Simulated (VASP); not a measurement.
Here is a VASP 6.6.1 calculation.

Contents of POSCAR:

```
CrO2
1.0
    2.5992331896      0.0000000000      0.0000000000
   -1.2996165948      2.2510019725      0.0000000000
    0.0000000000      0.0000000000     28.8147732808
Cr O
1 2
Direct
    0.3333333333      0.6666666667      0.3123397818
    0.6666666667      0.3333333333      0.3520772018
    0.6666666667      0.3333333333      0.2726023618
```

File INCAR.step1:

```
  PREC = Accurate
  ENCUT = 520
  ISMEAR = 0
  SIGMA = 0.01
  LREAL = F
  LASPH = T
  NELM = 80
  LDIPOL = T
  IDIPOL = 3
  DIPOL = 0.5 0.5 0.312
  NBANDS = 19
  GGA = PE
  ALGO = Normal
  EDIFF = 1E-4
  LWAVE = T
  LCHARG = F
```

File INCAR.step2:

```
  PREC = Accurate
  ENCUT = 520
  EDIFF = 1E-6
  ISMEAR = 0
  SIGMA = 0.01
  LREAL = F
  LASPH = T
  NELM = 80
  ALGO = Normal
  ISIF = 2
  LWAVE = F
  LCHARG = T
  LDIPOL = T
  IDIPOL = 3
  DIPOL = 0.5 0.5 0.312
  METAGGA = R2SCAN
  LMIXTAU = T
  LELF = T
  LVHAR = T
  LVACPOTAV = T
  NBANDS = 19
  ISTART = 1
```

KPOINTS

```
regular mesh
0
Gamma
  12 12 1
```

Potentials or basis: VASP PAW PBE potentials, release 64 (Cr_pv, O).

Run with:

```sh
$ cat potpaw_PBE.64/Cr_pv/POTCAR potpaw_PBE.64/O/POTCAR > POTCAR
$ cp INCAR.step1 INCAR
$ mpirun -np 1 vasp_std > vasp.out
$ cp INCAR.step2 INCAR
$ mpirun -np 1 vasp_std > vasp.out
```

**Question.** Predict the band gap on the k mesh.

**Answer.** 0.43 eV (least direct gap 1.65 eV).

**Question.** What does it give for the largest force?

**Answer.** 0.170 eV/Å.

**Question.** What does it give for the ionisation potential of the upper face?

**Answer.** 7.56 eV.

Forces on the atoms (eV/Å):
```
Cr   0.000  0.000  0.000
O    0.000  0.000  0.170
O    0.000  0.000 -0.170
```

Caveat: the PAW data sets were made with another functional, which shifts forces and pressure a little. Spin polarisation is off, so any magnetic state and its effect on volume and gap are missing.

Run time: the r2SCAN single point behind this (3 atoms in its input) took 3.5 min (wall time) on one MPI rank of Intel Xeon 6975P-C (Granite Rapids). The host was shared, so the time is rough.
